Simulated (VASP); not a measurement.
# SiF2 (Pnnm) in VASP: relaxation of cell and atoms with PBE

Aim: the relaxation of cell and atoms of SiF2 with PBE.

Everything below comes from runs of VASP 6.6.1. Logs are shortened: lines on timing, memory, paths and dates and some standing lists are left out, and cuts for length are marked.

### Step 1. The cell of the first run

The structure is orthorhombic, space group Pnnm (No. 58). The conventional cell has a = 4.980 Å, b = 5.142 Å, c = 3.509 Å, α = 90.00°, β = 90.00°, γ = 90.00°. Within 2.7 Å of Si (site symmetry 2/m) lie 6 F at 2.06 to 2.32 Å. F (site symmetry m) has 3 Si at 2.06 to 2.32 Å within 2.7 Å.

### Step 2. Relaxation of cell and atoms, PBE

Contents of INCAR:

```
SYSTEM = SiF2
PREC = Accurate
ENCUT = 600
EDIFF = 1E-7
ISMEAR = 0
SIGMA = 0.02
LREAL = .False.
LASPH = .True.
NELM = 100
ALGO = Normal
ISIF = 3
LWAVE = .False.
LCHARG = .False.
GGA = PE
IBRION = 2
NSW = 100
EDIFFG = -0.01
```

Contents of KPOINTS:

```
Automatic mesh
0
Gamma
  6 6 8
  0 0 0
```

Contents of POSCAR:

```
SiF2
1.0
    4.9799879117      0.0000000000      0.0000000000
    0.0000000000      5.1417396233      0.0000000000
    0.0000000000      0.0000000000      3.5090129323
Si F
2 4
Direct
    0.0000000000      0.0000000000      0.0000000000
    0.5000000000      0.5000000000      0.5000000000
    0.2871047228      0.2874226400      0.0000000000
    0.7128952772      0.7125773600      0.0000000000
    0.7871047228      0.2125773600      0.5000000000
    0.2128952772      0.7874226400      0.5000000000
```

Potentials or basis: VASP PAW PBE potentials, release 64 (Si, F).

Run with:

```console
$ cat potpaw_PBE.64/Si/POTCAR potpaw_PBE.64/F/POTCAR > POTCAR
$ mpirun -np 1 vasp_std > vasp.out
```

OUTCAR:

```text
SYSTEM = SiF2
   PREC = Accurate
   ENCUT = 600
   EDIFF = 1E-7
   ISMEAR = 0
   LREAL = .False.
   LASPH = .True.
   NELM = 100
   ISIF = 3
   GGA = PE
   IBRION = 2
   NSW = 100
   EDIFFG = -0.01

 ion  position               nearest neighbor table
   1  0.000  0.000  0.000-   3 2.06   4 2.06   5 2.32   6 2.32   5 2.32   6 2.32
   2  0.500  0.500  0.500-   5 2.06   6 2.06   3 2.32   4 2.32   3 2.32   4 2.32
   3  0.287  0.287  0.000-   1 2.06   2 2.32   2 2.32
   4  0.713  0.713  0.000-   1 2.06   2 2.32   2 2.32
   5  0.787  0.213  0.500-   2 2.06   1 2.32   1 2.32
   6  0.213  0.787  0.500-   2 2.06   1 2.32   1 2.32

  LATTYP: Found a simple orthorhombic cell.
 ALAT       =     3.5090129323
 B/A-ratio  =     1.4191990761
 C/A-ratio  =     1.4652951478

  Lattice vectors:

 A1 = (   0.0000000000,   0.0000000000,   3.5090129323)
 A2 = (   4.9799879117,   0.0000000000,   0.0000000000)
 A3 = (   0.0000000000,   5.1417396233,   0.0000000000)

Analysis of symmetry for initial positions (statically):
=====================================================================
 Subroutine PRICEL returns:
 Original cell was already a primitive cell.

 Routine SETGRP: Setting up the symmetry group for a
 simple orthorhombic supercell.

 Subroutine GETGRP returns: Found  8 space group operations
 (whereof  4 operations were pure point group operations)
 out of a pool of  8 trial point group operations.

The static configuration has the point symmetry C_2h.
 The point group associated with its full space group is D_2h.

Analysis of symmetry for dynamics (positions and initial velocities):
=====================================================================
 Subroutine PRICEL returns:
 Original cell was already a primitive cell.

 Routine SETGRP: Setting up the symmetry group for a
 simple orthorhombic supercell.

 Subroutine GETGRP returns: Found  8 space group operations
 (whereof  4 operations were pure point group operations)
 out of a pool of  8 trial point group operations.

The dynamic configuration has the point symmetry C_2h.
 The point group associated with its full space group is D_2h.

 Subroutine INISYM returns: Found  8 space group operations
 (whereof  4 operations are pure point group operations),
 and found     1 'primitive' translations

----------------------------------------------------------------------------------------

                                     Primitive cell

[... 107 lines left out ...]
   TEBEG  =    0.0;   TEEND  =   0.0 temperature during run
   PSTRESS=    0.0 pullay stress
   NELECT =      36.0000    total number of electrons
   NUPDOWN=      -1.0000    fix difference up-down
   EMIN   =  10.00;   EMAX   =-10.00  energy-range for DOS
   EFERMI =   0.00;   METHOD = LEGACY
   ISMEAR =     0;   SIGMA  =   0.02  broadening in eV -4-tet -1-fermi 0-gaus
   EFERMI_NEDOS =   21; number of points for ismear=-14 and -15
   IALGO  =     38    algorithm
   IMIX   =      4    mixing-type and parameters
     AMIX     =   0.40;   BMIX     =  1.00
     AMIX_MAG =   1.60;   BMIX_MAG =  1.00
  volume/ion in A,a.u.               =      14.98       101.06
  Fermi-wavevector in a.u.,A,eV,Ry     =   1.206891  2.280692 19.818039  1.456585
  Thomas-Fermi vector in A             =   2.342544
   LORBIT       =      0    0 simple, 1 ext, 2 COOP (PROOUT), +10 PAW based schemes
   GGA     = PE    functional components
   LHFCALC =     F    Hartree Fock is set to
   AEXX    =    0.0000 exact exchange contribution
   IVDW    =     0    specifies the selected vdW correction
   LEPSILON=     F    determine dielectric tensor
   LRPA    =     F    only Hartree local field effects (RPA)
 conjugate gradient relaxation of ions
 non-spin polarized calculation
 Gauss-broadening in eV      SIGMA  =   0.02
  energy-cutoff  :      600.00
  volume of cell :       89.85
 maximum number of plane-waves:      3040
 NGX is ok and might be reduce to    40

--------------------------------------- Ionic step        1  -------------------------------------------

 number of electron      36.0000008 magnetization

 Free energy of the ion-electron system (eV)
  ---------------------------------------------------
  ext. energy  EPLUGINS =         0.00000000
  ---------------------------------------------------
  free energy    TOTEN  =       -28.09546035 eV

  energy without entropy =      -28.09546035  energy(sigma->0) =      -28.09546035

------------------------ aborting loop because EDIFF is reached ----------------------------------------

  FORCE on cell =-STRESS in cart. coord.  units (eV):
  Direction    XX          YY          ZZ          XY          YZ          ZX
  --------------------------------------------------------------------------------------
  -------------------------------------------------------------------------------------
  Total        0.0625268     -0.2360181     -0.2192504     -0.0000000      0.0000000      0.0000000
  in kB        1.1149458     -4.2085509     -3.9095581     -0.0000000      0.0000000      0.0000000
  external PRESSURE =      -2.3343878 kB  Pullay stress =       0.0000000 kB
[... 267 lines left out ...]
--------------------------------------- Ionic step        8  -------------------------------------------

 number of electron      36.0000019 magnetization

 Free energy of the ion-electron system (eV)
  ---------------------------------------------------
  ext. energy  EPLUGINS =         0.00000000
  ---------------------------------------------------
  free energy    TOTEN  =       -28.09908295 eV

  energy without entropy =      -28.09908295  energy(sigma->0) =      -28.09908295

 E-fermi :   2.9922     XC(G=0):  -8.9470

 val. band max:        2.8195821180   @ k =   0.0000   0.0000   0.1250
 cond. band min:       4.6381311081   @ k =   0.0000   0.0000   0.0000
 fundamental gap:      1.8185489901
 Fermi energy:         2.9922419163

 k-point     1 :       0.0000    0.0000    0.0000
  band No.  band energies     occupation
      1     -21.4312      2.00000
      2     -21.0105      2.00000
      3     -21.0102      2.00000
      4     -20.8618      2.00000
      5      -6.9767      2.00000
      6      -3.8389      2.00000
[... 589 lines left out ...]
     21       6.9831      0.00000
     22       6.9831      0.00000

 [... further k-points ...]

------------------------ aborting loop because EDIFF is reached ----------------------------------------

  FORCE on cell =-STRESS in cart. coord.  units (eV):
  Direction    XX          YY          ZZ          XY          YZ          ZX
  --------------------------------------------------------------------------------------
  -------------------------------------------------------------------------------------
  Total       -0.0059688     -0.0204523      0.0176527      0.0000000      0.0000000      0.0000000
  in kB       -0.1068131     -0.3659972      0.3158983      0.0000000      0.0000000      0.0000000
  external PRESSURE =      -0.0523040 kB  Pullay stress =       0.0000000 kB
[... 21 lines left out ...]
  FREE ENERGIE OF THE ION-ELECTRON SYSTEM (eV)
  ---------------------------------------------------
  free  energy   TOTEN  =       -28.0990829511 eV

  energy  without entropy=      -28.0990829511  energy(sigma->0) =      -28.09908295

 reached required accuracy - stopping structural energy minimisation
```

OSZICAR:

```text
N       E                     dE             d eps       ncg     rms          rms(c)
DAV:   1     0.238992889462E+03    0.23899E+03   -0.20823E+04  3520   0.166E+03
[... 74 lines left out ...]
DAV:   2    -0.280991049207E+02    0.46308E-03   -0.27184E-03  3610   0.413E-01    0.311E-02
DAV:   3    -0.280990892559E+02    0.15665E-04   -0.83751E-05  3682   0.809E-02    0.179E-02
DAV:   4    -0.280990828270E+02    0.64288E-05   -0.15593E-05  4246   0.300E-02    0.713E-03
DAV:   5    -0.280990824733E+02    0.35369E-06   -0.27742E-06  4102   0.126E-02    0.204E-03
DAV:   6    -0.280990827935E+02   -0.32020E-06   -0.94203E-08  2224   0.239E-03    0.471E-04
DAV:   7    -0.280990829302E+02   -0.13673E-06   -0.37467E-08  1862   0.132E-03    0.235E-04
DAV:   8    -0.280990829511E+02   -0.20858E-07   -0.57254E-09  1820   0.556E-04
   8 F= -.28099083E+02 E0= -.28099083E+02  d E =-.626567E-04
```

CONTCAR:

```text
SiF2
   1.00000000000000
     5.0786918672579402    0.0000000000000000    0.0000000000000000
    -0.0000000000000000    5.0788399379682003    0.0000000000000000
     0.0000000000000000    0.0000000000000000    3.4710301029071973
  Si              F
     2     4
Direct
     0.0000000000000000    1.0000000000000000    0.0000000000000000
     0.5000000000000000    0.5000000000000000    0.5000000000000000
     0.2885994096672599    0.2889867815834147    0.0000000000000000
     0.7114005903327399    0.7110132184165853    0.0000000000000000
     0.7885994096672601    0.2110132184165853    0.5000000000000000
     0.2114005903327400    0.7889867815834147    0.5000000000000000

  0.00000000E+00  0.00000000E+00  0.00000000E+00
  0.00000000E+00  0.00000000E+00  0.00000000E+00
  0.00000000E+00  0.00000000E+00  0.00000000E+00
  0.00000000E+00  0.00000000E+00  0.00000000E+00
  0.00000000E+00  0.00000000E+00  0.00000000E+00
  0.00000000E+00  0.00000000E+00  0.00000000E+00
```

Wall time 20 min (1 thread of AMD EPYC 7R13, shared host); peak memory 0.31 GiB.

What came out:

- Free energy: -28.0991 eV
- Relaxed volume: 14.92 Å³/atom
- Relaxed cell: a = 5.079 Å, b = 5.079 Å, c = 3.471 Å, α = 90.00°, β = 90.00°, γ = 90.00°
- Space group after relaxing (to 0.1 Å): P4_2/mnm (No. 136)
- Energy gained by relaxing: 0.6 meV/atom
- Ionic steps: 8
- Pressure after relaxing: 0.0 GPa
- Band gap on the k mesh: 1.82 eV (least direct gap 1.84 eV)

The path:
```tsv
step	energy change (eV)	largest force (eV/Å)	pressure (GPa)	volume (Å³)
1	0.0000	0.0144	-0.23	89.85
2	-0.0007	0.0158	0.00	89.57
3	-0.0009	0.0171	0.27	89.25
4	-0.0014	0.0155	0.25	89.26
5	-0.0026	0.0109	0.21	89.30
6	-0.0036	0.0022	0.12	89.38
7	-0.0036	0.0018	-0.09	89.63
8	-0.0036	0.0020	-0.01	89.53
```

Final structure:
```yaml
crystal:
  lattice:
    - [5.07869, 0.00000, 0.00000]
    - [0.00000, 5.07884, 0.00000]
    - [0.00000, 0.00000, 3.47103]
  atoms:
    - { symbol: Si, position: [0.00000, 0.00000, 0.00000] }
    - { symbol: Si, position: [0.50000, 0.50000, 0.50000] }
    - { symbol: F, position: [0.28860, 0.28899, 0.00000] }
    - { symbol: F, position: [0.71140, 0.71101, 0.00000] }
    - { symbol: F, position: [0.78860, 0.21101, 0.50000] }
    - { symbol: F, position: [0.21140, 0.78899, 0.50000] }
```

A k mesh can miss the band edges.
